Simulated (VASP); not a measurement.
# BaO in VASP: notebook, part 2 of 2

VASP 6.6.1. Earlier steps stand in the parts before.

## Step 4: Single point, PBEsol (z stretched by -0.5 %, x and y held)

File INCAR:

```
  PREC = Accurate
  ENCUT = 600
  EDIFF = 1E-6
  ISMEAR = 0
  SIGMA = 0.01
  LREAL = F
  LASPH = T
  NELM = 120
  ALGO = Normal
  ISIF = 2
  LWAVE = F
  LCHARG = F
  GGA = PS
  NBANDS = 15
  GGA_COMPAT = F
```

File KPOINTS:

```
regular mesh
0
Gamma
  8 8 8
```

File POSCAR:

```
BaO
1.0
    0.0000000000      2.7451861549      2.7314602241
    2.7451861549      0.0000000000      2.7314602241
    2.7451861549      2.7451861549      0.0000000000
Ba O
1 1
Direct
    0.0000000000      0.0000000000      0.0000000000
    0.5000000000      0.5000000000      0.5000000000
```

Potentials or basis: VASP PAW PBE potentials, release 64 (Ba_sv, O).

On the command line:

```
> cat potpaw_PBE.64/Ba_sv/POTCAR potpaw_PBE.64/O/POTCAR > POTCAR
> mpirun -np 1 vasp_std > vasp.out
```

OUTCAR:

```text
PREC = Accurate
   ENCUT = 600
   EDIFF = 1E-6
   ISMEAR = 0
   LREAL = F
   LASPH = T
   NELM = 120
   ISIF = 2
   GGA = PS

 ion  position               nearest neighbor table
   1  0.000  0.000  0.000-   2 2.73   2 2.73   2 2.75   2 2.75   2 2.75   2 2.75
   2  0.500  0.500  0.500-   1 2.73   1 2.73   1 2.75   1 2.75   1 2.75   1 2.75

  LATTYP: Found a body centered tetragonal cell.
 ALAT       =     3.8822794915
 C/A-ratio  =     1.4071424945

  Lattice vectors:

 A1 = (   0.0000000000,  -2.7451861549,  -2.7314602241)
 A2 = (   0.0000000000,   2.7451861549,  -2.7314602241)
 A3 = (   2.7451861549,   0.0000000000,   2.7314602241)

Analysis of symmetry for initial positions (statically):
=====================================================================
 Subroutine PRICEL returns:
 Original cell was already a primitive cell.

 Routine SETGRP: Setting up the symmetry group for a
 body centered tetragonal supercell.

 Subroutine GETGRP returns: Found 16 space group operations
 (whereof 16 operations were pure point group operations)
 out of a pool of 16 trial point group operations.

The static configuration has the point symmetry D_4h.

Analysis of symmetry for dynamics (positions and initial velocities):
=====================================================================
 Subroutine PRICEL returns:
 Original cell was already a primitive cell.

 Routine SETGRP: Setting up the symmetry group for a
 body centered tetragonal supercell.

 Subroutine GETGRP returns: Found 16 space group operations
 (whereof 16 operations were pure point group operations)
 out of a pool of 16 trial point group operations.

The dynamic configuration has the point symmetry D_4h.

 Subroutine INISYM returns: Found 16 space group operations
 (whereof 16 operations are pure point group operations),
 and found     1 'primitive' translations

----------------------------------------------------------------------------------------

                                     Primitive cell

  volume of cell :      41.1688

  direct lattice vectors                    reciprocal lattice vectors
     0.000000000  2.745186155  2.731460224    -0.182137011  0.182137011  0.183052272
     2.745186155  0.000000000  2.731460224     0.182137011 -0.182137011  0.183052272
     2.745186155  2.745186155  0.000000000     0.182137011  0.182137011 -0.183052272

  length of vectors
     3.872585955  3.872585955  3.882279491     0.315999866  0.315999866  0.315999866

  position of ions in fractional coordinates (direct lattice)
     0.000000000  0.000000000  0.000000000
     0.500000000  0.500000000  0.500000000

  ion indices of the primitive-cell ions
   primitive index   ion index
                 1           1
                 2           2

----------------------------------------------------------------------------------------

 KPOINTS: regular mesh

Automatic generation of k-mesh.
 Grid dimensions read from file:
 generate k-points for:    8    8    8

 Generating k-lattice:

  Cartesian coordinates                     Fractional coordinates (reciprocal lattice)
    -0.022767126  0.022767126  0.022881534     0.125000000  0.000000000  0.000000000
     0.022767126 -0.022767126  0.022881534     0.000000000  0.125000000  0.000000000
     0.022767126  0.022767126 -0.022881534     0.000000000  0.000000000  0.125000000

  Length of vectors
     0.039499983  0.039499983  0.039499983

  Shift w.r.t. Gamma in fractional coordinates (k-lattice)
     0.000000000  0.000000000  0.000000000

 Subroutine IBZKPT returns following result:
 ===========================================

 Found     59 irreducible k-points:

 Following reciprocal coordinates:
            Coordinates               Weight
  0.000000  0.000000  0.000000      1.000000
  0.125000 -0.000000  0.000000      8.000000
  0.250000 -0.000000  0.000000      8.000000
  0.375000 -0.000000  0.000000      8.000000
  0.500000 -0.000000  0.000000      4.000000
  0.125000  0.125000  0.000000      2.000000
[... 16 lines left out ...]
  0.250000 -0.000000  0.125000     16.000000
  0.375000 -0.000000  0.125000     16.000000
 [... further k-points ...]
   k-points           NKPTS =     59   k-points in BZ     NKDIM =     59   number of bands    NBANDS=     15
   number of dos      NEDOS =    301   number of ions     NIONS =      2
   total plane-waves  NPLWV =  32768
   dimension x,y,z NGX =    32 NGY =   32 NGZ =   32
   dimension x,y,z NGXF=    64 NGYF=   64 NGZF=   64
   ions per type =               1   1
   NGX,Y,Z   is equivalent  to a cutoff of  13.74, 13.74, 13.70 a.u.
   NGXF,Y,Z  is equivalent  to a cutoff of  27.47, 27.47, 27.41 a.u.
 SYSTEM =  unknown system
   PREC   = accura    normal or accurate (medium, high low for compatibility)
   ISTART =      0    job   : 0-new  1-cont  2-samecut
   ICHARG =      2    charge: 1-file 2-atom 10-const
   ISPIN  =      1    spin polarized calculation?
   LNONCOLLINEAR =      F non collinear calculations
   LSORBIT =      F    spin-orbit coupling
   LASPH  =      T    aspherical Exc in radial PAW
   ENCUT  =  600.0 eV  44.10 Ry    6.64 a.u.   7.73  7.73  7.75*2*pi/ulx,y,z
   NELM   =    120;   NELMIN=  2; NELMDL= -5     # of ELM steps
   EDIFF  = 0.1E-05   stopping-criterion for ELM
   LREAL  =      F    real-space projection
[... 7 lines left out ...]
   TEBEG  =    0.0;   TEEND  =   0.0 temperature during run
   PSTRESS=    0.0 pullay stress
   NELECT =      16.0000    total number of electrons
   NUPDOWN=      -1.0000    fix difference up-down
   EMIN   =  10.00;   EMAX   =-10.00  energy-range for DOS
   EFERMI =   0.00;   METHOD = LEGACY
   ISMEAR =     0;   SIGMA  =   0.01  broadening in eV -4-tet -1-fermi 0-gaus
   EFERMI_NEDOS =   21; number of points for ismear=-14 and -15
   IALGO  =     38    algorithm
   IMIX   =      4    mixing-type and parameters
     AMIX     =   0.40;   BMIX     =  1.00
     AMIX_MAG =   1.60;   BMIX_MAG =  1.00
  volume/ion in A,a.u.               =      20.58       138.91
  Fermi-wavevector in a.u.,A,eV,Ry     =   1.194699  2.257655 19.419688  1.427307
  Thomas-Fermi vector in A             =   2.330683
   LORBIT       =      0    0 simple, 1 ext, 2 COOP (PROOUT), +10 PAW based schemes
   GGA     = PS    functional components
   LHFCALC =     F    Hartree Fock is set to
   AEXX    =    0.0000 exact exchange contribution
   IVDW    =     0    specifies the selected vdW correction
   LEPSILON=     F    determine dielectric tensor
   LRPA    =     F    only Hartree local field effects (RPA)
 non-spin polarized calculation
 Gauss-broadening in eV      SIGMA  =   0.01
  energy-cutoff  :      600.00
  volume of cell :       41.17
 maximum number of plane-waves:      1395
   NGX = 15   NGY = 15   NGZ = 15

 number of electron      15.9999997 magnetization

 Free energy of the ion-electron system (eV)
  ---------------------------------------------------
  ext. energy  EPLUGINS =         0.00000000
  ---------------------------------------------------
  free energy    TOTEN  =       -12.39192584 eV

  energy without entropy =      -12.39192584  energy(sigma->0) =      -12.39192584

 E-fermi :   2.1239     XC(G=0): -10.0015

 val. band max:        1.9570714733   @ k =   0.5000   0.5000   0.0000
 cond. band min:       3.6737396473   @ k =   0.5000   0.5000   0.0000
 fundamental gap:      1.7166681741
 Fermi energy:         2.1239040714

 k-point     1 :       0.0000    0.0000    0.0000
  band No.  band energies     occupation
      1     -23.9212      2.00000
      2     -13.0941      2.00000
      3      -8.3449      2.00000
      4      -8.3449      2.00000
      5      -8.3449      2.00000
      6       1.4841      2.00000
      7       1.4841      2.00000
      8       1.5120      2.00000
      9       5.4271      0.00000
     10       6.5270      0.00000
     11       6.5270      0.00000
     12       6.5648      0.00000
     13       8.8708      0.00000
     14       8.9470      0.00000
     15      11.7008      0.00000
[... 397 lines left out ...]
 k-point    24 :       0.3750   -0.0000    0.1250
  band No.  band energies     occupation
      1     -23.6770      2.00000
      2     -13.6762      2.00000
      3      -8.6311      2.00000
      4      -8.5790      2.00000
      5      -8.5725      2.00000
      6       0.2149      2.00000
      7       0.6759      2.00000
      8       0.8536      2.00000
      9       5.9744      0.00000
     10       7.9500      0.00000
     11       8.9712      0.00000
     12       9.2673      0.00000
     13      11.1596      0.00000
     14      11.5170      0.00000
     15      16.1268      0.00000

 [... further k-points ...]

------------------------ aborting loop because EDIFF is reached ----------------------------------------

  FORCE on cell =-STRESS in cart. coord.  units (eV):
  Direction    XX          YY          ZZ          XY          YZ          ZX
  --------------------------------------------------------------------------------------
  -------------------------------------------------------------------------------------
  Total        0.5291752      0.5291752      0.6780475      0.0000000      0.0000000     -0.0000000
  in kB       20.5940425     20.5940425     26.3877421      0.0000000      0.0000000     -0.0000000
  external PRESSURE =      22.5252757 kB  Pullay stress =       0.0000000 kB

 VOLUME and BASIS-vectors are now :
 -----------------------------------------------------------------------------
  energy-cutoff  :      600.00
  volume of cell :       41.17
      direct lattice vectors                 reciprocal lattice vectors
     0.000000000  2.745186155  2.731460224    -0.182137011  0.182137011  0.183052272
     2.745186155  0.000000000  2.731460224     0.182137011 -0.182137011  0.183052272
     2.745186155  2.745186155  0.000000000     0.182137011  0.182137011 -0.183052272

 POSITION                                       TOTAL-FORCE (eV/Angst)
 -----------------------------------------------------------------------------------
      0.00000      0.00000      0.00000         0.000000      0.000000      0.000000
      2.74519      2.74519      2.73146        -0.000000      0.000000     -0.000000
 -----------------------------------------------------------------------------------
    total drift:                                0.000000     -0.000000      0.000000

  FREE ENERGIE OF THE ION-ELECTRON SYSTEM (eV)
  ---------------------------------------------------
  free  energy   TOTEN  =       -12.3919258436 eV

  energy  without entropy=      -12.3919258436  energy(sigma->0) =      -12.39192584
```

OSZICAR:

```text
N       E                     dE             d eps       ncg     rms          rms(c)
DAV:   1     0.883861984509E+02    0.88386E+02   -0.86298E+03  1770   0.111E+03
DAV:   2    -0.102291759065E+02   -0.98615E+02   -0.86561E+02  2516   0.213E+02
DAV:   3    -0.147076469759E+02   -0.44785E+01   -0.44428E+01  2283   0.457E+01
DAV:   4    -0.147668392776E+02   -0.59192E-01   -0.59181E-01  2085   0.543E+00
DAV:   5    -0.147680047782E+02   -0.11655E-02   -0.11655E-02  2191   0.660E-01    0.921E+00
DAV:   6    -0.126590993086E+02    0.21089E+01   -0.75427E+00  1833   0.210E+01    0.636E+00
DAV:   7    -0.124329446400E+02    0.22615E+00   -0.59233E-01  2051   0.603E+00    0.235E+00
DAV:   8    -0.123915678708E+02    0.41377E-01   -0.93202E-02  2274   0.297E+00    0.521E-01
DAV:   9    -0.123913988420E+02    0.16903E-03   -0.76057E-03  2022   0.818E-01    0.169E-01
DAV:  10    -0.123919471078E+02   -0.54827E-03   -0.15243E-03  1952   0.301E-01    0.477E-02
DAV:  11    -0.123919253843E+02    0.21724E-04   -0.12951E-04  2064   0.100E-01    0.236E-02
DAV:  12    -0.123919258436E+02   -0.45924E-06   -0.92873E-06  2022   0.268E-02
   1 F= -.12391926E+02 E0= -.12391926E+02  d E =-.146039-125
```

It took 43 s on 1 thread of Intel Xeon 6975P-C, shared host; peak memory 0.2 GiB.

Results:

```yaml
Free_energy: -12.3919 eV
Pressure: 2.3 GPa
Band_gap_on_the_k_mesh: 1.72 eV
```

Stress tensor (GPa, compression positive):
```
2.06 0.00 0.00
0.00 2.06 0.00
0.00 0.00 2.64
```

Levels at points of the mesh, in eV from the valence-band top:
```
           k point  band 4  band 5  band 6  band 7  band 8  band 9  band 10  band 11  band 12  band 13
(0.00, 0.00, 0.00)  -10.30  -10.30   -0.47   -0.47   -0.45    3.47     4.57     4.57     4.61     6.91
(0.50, 0.00, 0.00)  -10.44  -10.42   -2.21   -1.68   -1.68    4.86     7.20     7.22     8.15    10.72
(0.50, 0.50, 0.00)  -10.97  -10.97   -0.24   -0.24    0.00    1.72     6.02     9.01     9.39     9.95
(0.50, 0.00, 0.50)  -10.96  -10.94   -0.25   -0.21   -0.03    1.73     6.02     9.02     9.38     9.92
```

Caveat: the cell differs from its parent crystal (z stretched by -0.5 %, x and y held); the PAW data sets were made with another functional, which shifts forces and pressure a little; spin-orbit coupling is left out, which moves the levels of the heavy elements.

## Step 5: Single point, PBEsol (z stretched by +0.5 %, x and y held)

File INCAR:

```
PREC = Accurate
ENCUT = 600
EDIFF = 1E-6
ISMEAR = 0
SIGMA = 0.01
LREAL = False
LASPH = True
NELM = 120
ALGO = Normal
ISIF = 2
LWAVE = False
LCHARG = False
GGA = PS
NBANDS = 15
GGA_COMPAT = False
```

File KPOINTS:

```
Automatic mesh
0
Gamma
  8 8 8
```

File POSCAR:

```
BaO
1.0
    0.0000000000      2.7451861549      2.7589120857
    2.7451861549      0.0000000000      2.7589120857
    2.7451861549      2.7451861549      0.0000000000
Ba O
1 1
Direct
    0.0000000000      0.0000000000      0.0000000000
    0.5000000000      0.5000000000      0.5000000000
```

Potentials or basis: VASP PAW PBE potentials, release 64 (Ba_sv, O).

On the command line:

```
> cat potpaw_PBE.64/Ba_sv/POTCAR potpaw_PBE.64/O/POTCAR > POTCAR
> mpirun -np 1 vasp_std > vasp.out
```

OUTCAR:

```text
PREC = Accurate
   ENCUT = 600
   EDIFF = 1E-6
   ISMEAR = 0
   LREAL = False
   LASPH = True
   NELM = 120
   ISIF = 2
   GGA = PS

 ion  position               nearest neighbor table
   1  0.000  0.000  0.000-   2 2.75   2 2.75   2 2.75   2 2.75   2 2.76   2 2.76
   2  0.500  0.500  0.500-   1 2.75   1 2.75   1 2.75   1 2.75   1 2.76   1 2.76

  LATTYP: Found a body centered tetragonal cell.
 ALAT       =     3.8822794915
 C/A-ratio  =     1.4212846302

  Lattice vectors:
[... 618 lines left out ...]
 [... further k-points ...]

------------------------ aborting loop because EDIFF is reached ----------------------------------------

  FORCE on cell =-STRESS in cart. coord.  units (eV):
  Direction    XX          YY          ZZ          XY          YZ          ZX
  --------------------------------------------------------------------------------------
  -------------------------------------------------------------------------------------
  Total        0.4085902      0.4085902      0.2698292      0.0000000      0.0000000     -0.0000000
  in kB       15.7429848     15.7429848     10.3965209      0.0000000      0.0000000     -0.0000000
  external PRESSURE =      13.9608302 kB  Pullay stress =       0.0000000 kB

 VOLUME and BASIS-vectors are now :
 -----------------------------------------------------------------------------
  energy-cutoff  :      600.00
  volume of cell :       41.58
      direct lattice vectors                 reciprocal lattice vectors
     0.000000000  2.745186155  2.758912086    -0.182137011  0.182137011  0.181230856
     2.745186155  0.000000000  2.758912086     0.182137011 -0.182137011  0.181230856
     2.745186155  2.745186155  0.000000000     0.182137011  0.182137011 -0.181230856

 POSITION                                       TOTAL-FORCE (eV/Angst)
 -----------------------------------------------------------------------------------
      0.00000      0.00000      0.00000         0.000000      0.000000      0.000000
      2.74519      2.74519      2.75891         0.000000      0.000000     -0.000000
 -----------------------------------------------------------------------------------
    total drift:                                0.000000     -0.000000      0.000000

  FREE ENERGIE OF THE ION-ELECTRON SYSTEM (eV)
  ---------------------------------------------------
  free  energy   TOTEN  =       -12.3970604179 eV

  energy  without entropy=      -12.3970604179  energy(sigma->0) =      -12.39706042
```

OSZICAR:

```text
N       E                     dE             d eps       ncg     rms          rms(c)
DAV:   1     0.864794665654E+02    0.86479E+02   -0.85385E+03  1770   0.111E+03
DAV:   2    -0.104081370856E+02   -0.96888E+02   -0.86068E+02  2482   0.214E+02
DAV:   3    -0.147206667327E+02   -0.43125E+01   -0.42816E+01  2345   0.449E+01
DAV:   4    -0.147667062135E+02   -0.46039E-01   -0.46035E-01  2051   0.482E+00
DAV:   5    -0.147674531285E+02   -0.74691E-03   -0.74691E-03  2276   0.537E-01    0.915E+00
DAV:   6    -0.126689981492E+02    0.20985E+01   -0.75724E+00  1861   0.208E+01    0.633E+00
DAV:   7    -0.124383350564E+02    0.23066E+00   -0.60149E-01  2037   0.605E+00    0.231E+00
DAV:   8    -0.123968424029E+02    0.41493E-01   -0.94688E-02  2253   0.299E+00    0.520E-01
DAV:   9    -0.123965178496E+02    0.32455E-03   -0.77661E-03  2064   0.827E-01    0.170E-01
DAV:  10    -0.123970819114E+02   -0.56406E-03   -0.15637E-03  1945   0.304E-01    0.481E-02
DAV:  11    -0.123970600863E+02    0.21825E-04   -0.13036E-04  2085   0.100E-01    0.241E-02
DAV:  12    -0.123970604179E+02   -0.33164E-06   -0.94635E-06  1987   0.269E-02
   1 F= -.12397060E+02 E0= -.12397060E+02  d E =-.740793E-64
```

Wall time 40 s (1 thread of Intel Xeon 6975P-C, shared host); peak memory 0.21 GiB.

Results:

* Free energy: -12.3971 eV
* Pressure: 1.4 GPa
* Band gap on the k mesh: 1.77 eV

Levels at points of the mesh, in eV from the valence-band top:
```csv
k point,band 6,band 7,band 8,band 9,band 10,band 11
"(0.00, 0.00, 0.00)",-0.44,-0.41,-0.41,3.44,4.58,4.62
"(0.50, 0.00, 0.00)",-2.16,-1.62,-1.62,4.87,7.19,7.20
"(0.50, 0.50, 0.00)",-0.20,-0.20,-0.03,1.79,5.99,8.99
"(0.50, 0.00, 0.50)",-0.23,-0.19,0.00,1.77,6.00,8.98
```

Caveat: the cell differs from its parent crystal (z stretched by +0.5 %, x and y held); the PAW data sets were made with another functional, which shifts forces and pressure a little; spin-orbit coupling is left out, which moves the levels of the heavy elements. A k mesh can miss the band edges.

## Step 6: Single point, PBEsol (equal xy, yz and zx engineering shears of -0.5 %)

File INCAR:

```
SYSTEM = BaO
ALGO = Normal
EDIFF = 1E-6
ENCUT = 600
GGA = PS
GGA_COMPAT = .False.
ISIF = 2
ISMEAR = 0
LASPH = .True.
LCHARG = .False.
LREAL = .False.
LWAVE = .False.
NBANDS = 15
NELM = 120
PREC = Accurate
SIGMA = 0.01
```

File KPOINTS:

```
k-points
0
Gamma
  8 8 8
  0 0 0
```

File POSCAR:

```
BaO
1.0
   -0.0137259308      2.7383231895      2.7383231895
    2.7383231895     -0.0137259308      2.7383231895
    2.7383231895      2.7383231895     -0.0137259308
Ba O
1 1
Direct
    0.0000000000      0.0000000000      0.0000000000
    0.5000000000      0.5000000000      0.5000000000
```

Potentials or basis: VASP PAW PBE potentials, release 64 (Ba_sv, O).

On the command line:

```
> cat potpaw_PBE.64/Ba_sv/POTCAR potpaw_PBE.64/O/POTCAR > POTCAR
> mpirun -np 1 vasp_std > vasp.out
```

It took 41 s on 1 thread of Intel Xeon 6975P-C, shared host; peak memory 0.21 GiB.

It converged, with:

```
Free energy            : -12.3947 eV
Pressure               : 1.8 GPa
Band gap on the k mesh : 1.77 eV
```

Stress tensor (GPa, compression positive):
```
1.81 0.17 0.17
0.17 1.81 0.17
0.17 0.17 1.81
```

Levels at points of the mesh, in eV from the valence-band top:
```tsv
k point	band 6	band 7	band 8	band 9	band 10	band 11
(0.00, 0.00, 0.00)	-0.43	-0.43	-0.42	3.47	4.58	4.58
(0.50, 0.00, 0.00)	-2.17	-1.64	-1.61	4.88	7.15	7.26
(0.50, 0.50, 0.00)	-0.20	-0.20	0.00	1.77	6.03	9.01
(0.50, 0.50, 0.50)	-2.17	-1.65	-1.65	4.89	7.25	7.25
```

Caveat: the cell differs from its parent crystal (equal xy, yz and zx engineering shears of -0.5 %); the PAW data sets were made with another functional, which shifts forces and pressure a little; spin-orbit coupling is left out, which moves the levels of the heavy elements. A k mesh can miss the band edges.

## Step 7: Overview

```csv
cell,gap on the mesh (eV),pressure (GPa)
"a = 3.873, b = 3.873, c = 3.882 Å, angles 59.9, 59.9, 60.2°, 2 atoms",1.72,2.3
"a = 3.892, b = 3.892, c = 3.882 Å, angles 60.1, 60.1, 59.8°, 2 atoms",1.77,1.4
"a = 3.873 Å, angles 60.3°, 2 atoms",1.77,1.8
```

Alike in all rows: task single point; level PBEsol; potentials or basis VASP PAW PBE potentials, release 64 (Ba_sv, O); no spin polarisation; k mesh 8 × 8 × 8; cutoff (eV) 600; smearing gaussian 0.01 eV.

Caveats: the PAW data sets were made with another functional, which shifts forces and pressure a little; spin-orbit coupling is left out, which moves the levels of the heavy elements.

Total energies depend on the potentials used, so only differences within one code and one set of settings carry meaning.
